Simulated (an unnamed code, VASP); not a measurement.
## YZnC4N4 in VASP and in the unnamed code

```
CELL_PARAMETERS angstrom
8.07123 0.00000 0.00000
0.00000 8.07123 0.00000
0.00000 0.00000 3.79661
ATOMIC_POSITIONS crystal
Y 0.00000 0.00000 0.00000
Zn 0.50000 0.50000 0.00000
C 0.21987 0.78013 0.00000
C 0.78013 0.21987 0.00000
C 0.21987 0.21987 0.00000
C 0.78013 0.78013 0.00000
N 0.32209 0.67791 0.00000
N 0.67791 0.32209 0.00000
N 0.32209 0.32209 0.00000
N 0.67791 0.67791 0.00000
```

Alike in both runs: functional PBE; k mesh 4 × 4 × 6; occupations gaussian, width 0.1 eV; no spin polarisation.

The unnamed code relaxed the structure, and its values are those at the end. VASP's run is a single point on that final structure, the one shown.

|  | VASP | unnamed code |
| --- | --- | --- |
| version | VASP 6.6.1 | unnamed code |
| potentials or method | VASP PAW PBE potentials, release 64 (Y_sv, Zn, C, N) | scalar-relativistic, plane waves, PAW |
| plane-wave cutoff (eV) | 520 | 420 |
| valence electrons in the cell | 59 | 59 |

The unnamed code gave:

```
gap on the k mesh at the Fermi level (eV) : none
pressure (GPa)                            : 0.0
rms of the force components (eV/Å)        : 0.020
```

Q: Which values does VASP return?

A: gap on the k mesh at the Fermi level (eV): none; pressure (GPa): 0.4; rms of the force components (eV/Å): 0.224.

A gap of «none» marks a metal or a gap that the smearing closes. One of these differences is far larger than is usual between the two programs; its cause wasn't traced.

Noted on VASP's run: the standard files for N, O and F lose accuracy on very short bonds.

Run times:

- unnamed code: 49 s of wall time on 1 thread of an AMD EPYC 9R45 (Zen 5), started by `dft run input.yaml --threads 1 --pin off --max-ram 2560MiB --backend cpu --events-out ev --progress --plain --runs-dir out`.

Each run was timed once on a host shared with other jobs, which can slow it. The unnamed code's time covers its whole relaxation, of 9 steps. The unnamed code was a development build. These times show the scale of the cost.
